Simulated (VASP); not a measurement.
# Ni (Fm-3m) in VASP: single point with PBE

Aim: the single point of Ni with PBE.

All numbers are computed with VASP 6.6.1; they aren't measurements. Logs are shortened: lines on timing, memory, paths and dates and some standing lists are left out, and cuts for length are marked.

## (1) The cell of the first run

It takes space group Fm-3m (No. 225, cubic). Conventional cell: a = 3.519 Å, b = 3.519 Å, c = 3.519 Å, α = 90.00°, β = 90.00°, γ = 90.00°. Within 3.3 Å of Ni (site symmetry m-3m) lie 12 Ni at 2.49 Å.

## (2) Single point, PBE, non-collinear spin, typed start, spin-orbit coupling

The input, INCAR:

```
  PREC = Accurate
  ENCUT = 520
  EDIFF = 1E-6
  ISMEAR = -1
  SIGMA = 0.08
  LREAL = False
  LASPH = True
  NELM = 150
  ALGO = Normal
  ISIF = 2
  LWAVE = False
  LCHARG = False
  MAGMOM = 0 0 1.5
  LORBIT = 11
  LSORBIT = True
  GGA_COMPAT = False
  LORBMOM = True
  LMAXMIX = 4
  GGA = PE
  NBANDS = 21
```

The input, KPOINTS:

```
regular mesh
0
Gamma
  18 18 18
```

The input, POSCAR:

```
Ni
1.0
    0.0000000000      1.7596086113      1.7596086113
    1.7596086113      0.0000000000      1.7596086113
    1.7596086113      1.7596086113      0.0000000000
Ni
1
Direct
    0.0000000000      0.0000000000      0.0000000000
```

Potentials or basis: VASP PAW PBE potentials, release 64 (Ni).

Command:

```sh
cat potpaw_PBE.64/Ni/POTCAR > POTCAR
mpirun -np 1 vasp_ncl > vasp.out
```

OUTCAR:

```text
PREC = Accurate
   ENCUT = 520
   EDIFF = 1E-6
   ISMEAR = -1
   LREAL = False
   LASPH = True
   NELM = 150
   ISIF = 2
   LORBIT = 11
   LSORBIT = True
   GGA = PE

 ion  position               nearest neighbor table
   1  0.000  0.000  0.000-

  LATTYP: Found a face centered cubic cell.
 ALAT       =     3.5192172226

  Lattice vectors:

 A1 = (   0.0000000000,   1.7596086113,   1.7596086113)
 A2 = (   1.7596086113,   0.0000000000,   1.7596086113)
 A3 = (   1.7596086113,   1.7596086113,   0.0000000000)

Analysis of symmetry for initial positions (statically):
=====================================================================
 Subroutine PRICEL returns:
 Original cell was already a primitive cell.

 Routine SETGRP: Setting up the symmetry group for a
 face centered cubic supercell.

 Subroutine GETGRP returns: Found 48 space group operations
 (whereof 48 operations were pure point group operations)
 out of a pool of 48 trial point group operations.

The static configuration has the point symmetry O_h .

Analysis of symmetry for dynamics (positions and initial velocities):
=====================================================================
 Subroutine PRICEL returns:
 Original cell was already a primitive cell.

 Routine SETGRP: Setting up the symmetry group for a
 face centered cubic supercell.

 Subroutine GETGRP returns: Found 48 space group operations
 (whereof 48 operations were pure point group operations)
 out of a pool of 48 trial point group operations.

The dynamic configuration has the point symmetry O_h .

Analysis of structural, dynamic, and magnetic symmetry:
=====================================================================
 Subroutine PRICEL returns:
 Original cell was already a primitive cell.

 Routine SETGRP: Setting up the symmetry group for a
 face centered cubic supercell.

 Subroutine GETGRP returns: Found  8 space group operations
 (whereof  8 operations were pure point group operations)
 out of a pool of 48 trial point group operations.

The overall configuration has the point symmetry C_4h.

 Subroutine INISYM returns: Found  8 space group operations
 (whereof  8 operations are pure point group operations),
 and found     1 'primitive' translations

----------------------------------------------------------------------------------------

                                     Primitive cell

  volume of cell :      10.8963

  direct lattice vectors                    reciprocal lattice vectors
     0.000000000  1.759608611  1.759608611    -0.284154099  0.284154099  0.284154099
     1.759608611  0.000000000  1.759608611     0.284154099 -0.284154099  0.284154099
     1.759608611  1.759608611  0.000000000     0.284154099  0.284154099 -0.284154099

  length of vectors
     2.488462363  2.488462363  2.488462363     0.492169337  0.492169337  0.492169337

  position of ions in fractional coordinates (direct lattice)
     0.000000000  0.000000000  0.000000000

  ion indices of the primitive-cell ions
   primitive index   ion index
                 1           1

----------------------------------------------------------------------------------------

 KPOINTS: regular mesh

Automatic generation of k-mesh.
 Grid dimensions read from file:
 generate k-points for:   18   18   18

 Generating k-lattice:

  Cartesian coordinates                     Fractional coordinates (reciprocal lattice)
    -0.015786339  0.015786339  0.015786339     0.055555556  0.000000000  0.000000000
     0.015786339 -0.015786339  0.015786339     0.000000000  0.055555556  0.000000000
     0.015786339  0.015786339 -0.015786339     0.000000000  0.000000000  0.055555556

  Length of vectors
     0.027342741  0.027342741  0.027342741

  Shift w.r.t. Gamma in fractional coordinates (k-lattice)
     0.000000000  0.000000000  0.000000000

 Subroutine IBZKPT returns following result:
 ===========================================

 Found    780 irreducible k-points:
[... 44 lines left out ...]
   ENCUT  =  520.0 eV  38.22 Ry    6.18 a.u.   4.63  4.63  4.63*2*pi/ulx,y,z
   NELM   =    150;   NELMIN=  2; NELMDL= -5     # of ELM steps
   EDIFF  = 0.1E-05   stopping-criterion for ELM
   LREAL  =      F    real-space projection
   EDIFFG = 0.1E-04   stopping-criterion for IOM
   NSW    =      0    number of steps for IOM
   IBRION =     -1    ionic relax: 0-MD 1-quasi-New 2-CG
   NFREE  =      0    steps in history (QN), initial steepest desc. (CG)
   ISIF   =      2    stress and relaxation
   ISYM   =      2    0-nonsym 1-usesym 2-fastsym
   POTIM  = 0.5000    time-step for ionic-motion
   TEBEG  =    0.0;   TEEND  =   0.0 temperature during run
   PSTRESS=    0.0 pullay stress
   NELECT =      10.0000    total number of electrons
   NUPDOWN=      -1.0000    fix difference up-down
   EMIN   =  10.00;   EMAX   =-10.00  energy-range for DOS
   EFERMI =   0.00;   METHOD = LEGACY
   ISMEAR =    -1;   SIGMA  =   0.08  broadening in eV -4-tet -1-fermi 0-gaus
   EFERMI_NEDOS =   21; number of points for ismear=-14 and -15
   IALGO  =     38    algorithm
   IMIX   =      4    mixing-type and parameters
     AMIX     =   0.40;   BMIX     =  1.00
     AMIX_MAG =   1.60;   BMIX_MAG =  1.00
  volume/ion in A,a.u.               =      10.90        73.53
  Fermi-wavevector in a.u.,A,eV,Ry     =   1.590922  3.006406 34.436771  2.531031
  Thomas-Fermi vector in A             =   2.689542
   LORBIT       =     11    0 simple, 1 ext, 2 COOP (PROOUT), +10 PAW based schemes
   GGA     = PE    functional components
   LHFCALC =     F    Hartree Fock is set to
   AEXX    =    0.0000 exact exchange contribution
   IVDW    =     0    specifies the selected vdW correction
   LEPSILON=     F    determine dielectric tensor
   LRPA    =     F    only Hartree local field effects (RPA)
  energy-cutoff  :      520.00
  volume of cell :       10.90
 maximum number of plane-waves:       608
   NGX =  9   NGY =  9   NGZ =  9

 number of electron      10.0000009 magnetization      -0.0000000     -0.0000000      0.6119084

 number of electron      10.0000009 magnetization       0.0000000      0.0000000      0.6119085

 number of electron      10.0000009 magnetization       0.0000000     -0.0000000      0.6119085

 Free energy of the ion-electron system (eV)
  ---------------------------------------------------
  ext. energy  EPLUGINS =         0.00000000
  ---------------------------------------------------
  free energy    TOTEN  =        -5.49865911 eV

  energy without entropy =       -5.46411226  energy(sigma->0) =       -5.48138569

 E-fermi :   9.3482     XC(G=0): -13.2467

 val. band max:        9.3474827148   @ k =   0.3889   0.0000   0.0000
 cond. band min:       9.3488322549   @ k =  -0.2222   0.2222  -0.1667
 fundamental gap:      0.0013495401
 Fermi energy:         9.3481998375

 k-point     1 :       0.0000    0.0000    0.0000
  band No.  band energies     occupation
      1       0.3209      1.00000
      2       0.3551      1.00000
      3       6.8862      1.00000
      4       6.9248      1.00000
      5       6.9744      1.00000
      6       7.5987      1.00000
[... 565 lines left out ...]
     20      36.8249      0.00000
     21      38.1790      0.00000

 [... further k-points ...]

------------------------ aborting loop because EDIFF is reached ----------------------------------------

  FORCE on cell =-STRESS in cart. coord.  units (eV):
  Direction    XX          YY          ZZ          XY          YZ          ZX
  --------------------------------------------------------------------------------------
  -------------------------------------------------------------------------------------
  Total        0.0033177      0.0033177      0.0031224     -0.0000000      0.0000000     -0.0000000
  in kB        0.4878265      0.4878265      0.4591083     -0.0000072      0.0000000     -0.0000000
  external PRESSURE =       0.4782537 kB  Pullay stress =       0.0000000 kB

 VOLUME and BASIS-vectors are now :
 -----------------------------------------------------------------------------
  energy-cutoff  :      520.00
  volume of cell :       10.90
      direct lattice vectors                 reciprocal lattice vectors
     0.000000000  1.759608611  1.759608611    -0.284154099  0.284154099  0.284154099
     1.759608611  0.000000000  1.759608611     0.284154099 -0.284154099  0.284154099
     1.759608611  1.759608611  0.000000000     0.284154099  0.284154099 -0.284154099

 POSITION                                       TOTAL-FORCE (eV/Angst)
 -----------------------------------------------------------------------------------
      0.00000      0.00000      0.00000         0.000000      0.000000      0.000000
 -----------------------------------------------------------------------------------
    total drift:                                0.000000      0.000000      0.000000

  FREE ENERGIE OF THE ION-ELECTRON SYSTEM (eV)
  ---------------------------------------------------
  free  energy   TOTEN  =        -5.4986591097 eV

  energy  without entropy=       -5.4641122626  energy(sigma->0) =       -5.48138569

 orbital moment (x)

 # of ion     p       d       tot
 ----------------------------------------
  1         0.000   0.000   0.000
 ----------------------------------------
            0.000   0.000   0.000

 orbital moment (y)

 # of ion     p       d       tot
 ----------------------------------------
  1         0.000  -0.000  -0.000
 ----------------------------------------
            0.000  -0.000  -0.000

 orbital moment (z)

 # of ion     p       d       tot
 ----------------------------------------
  1         0.000   0.047   0.048
 ----------------------------------------
            0.000   0.047   0.048

 Spin-Orbit-Coupling matrix elements

 Ion:    1  E_soc:     -0.0186155
 l=   1
     0.0000000    -0.0004046    -0.0004036
    -0.0004046     0.0000000    -0.0004046
    -0.0004036    -0.0004046     0.0000000
 l=   2
     0.0000000    -0.0004583     0.0000000    -0.0004583    -0.0023368
    -0.0004583     0.0000000    -0.0016331    -0.0004873    -0.0005441
     0.0000000    -0.0016331     0.0000000    -0.0016331     0.0000000
    -0.0004583    -0.0004873    -0.0016331     0.0000000    -0.0005441
    -0.0023368    -0.0005441     0.0000000    -0.0005441     0.0000000
 l=   3
     0.0000000     0.0000000     0.0000000     0.0000000     0.0000000     0.0000000     0.0000000
     0.0000000     0.0000000     0.0000000     0.0000000     0.0000000     0.0000000     0.0000000
     0.0000000     0.0000000     0.0000000     0.0000000     0.0000000     0.0000000     0.0000000
     0.0000000     0.0000000     0.0000000     0.0000000     0.0000000     0.0000000     0.0000000
     0.0000000     0.0000000     0.0000000     0.0000000     0.0000000     0.0000000     0.0000000
     0.0000000     0.0000000     0.0000000     0.0000000     0.0000000     0.0000000     0.0000000
     0.0000000     0.0000000     0.0000000     0.0000000     0.0000000     0.0000000     0.0000000

 total charge

# of ion       s       p       d       tot
------------------------------------------
    1        0.497   0.497   8.314   9.307

 magnetization (x)

# of ion       s       p       d       tot
------------------------------------------
    1        0.000   0.000   0.000   0.000

 magnetization (y)

# of ion       s       p       d       tot
------------------------------------------
    1        0.000   0.000   0.000   0.000

 magnetization (z)

# of ion       s       p       d       tot
------------------------------------------
    1       -0.006  -0.024   0.654   0.623
```

Run time: 9.1 min. Hardware: 1 thread of Intel Xeon Platinum 8259CL at 2.50GHz (Skylake/Cascade Lake), shared host; peak memory 0.36 GiB.

What came out:

| Quantity | Value |
| --- | --- |
| Free energy | -5.4987 eV |
| Pressure | 0.0 GPa |
| Net moment | 0.61 μB per cell |
| Valence electrons inside the program's atomic spheres | Ni 9.31 |

Moments on the atoms (μB; x, y, z):
```
Ni  0.00 0.00 0.62
```
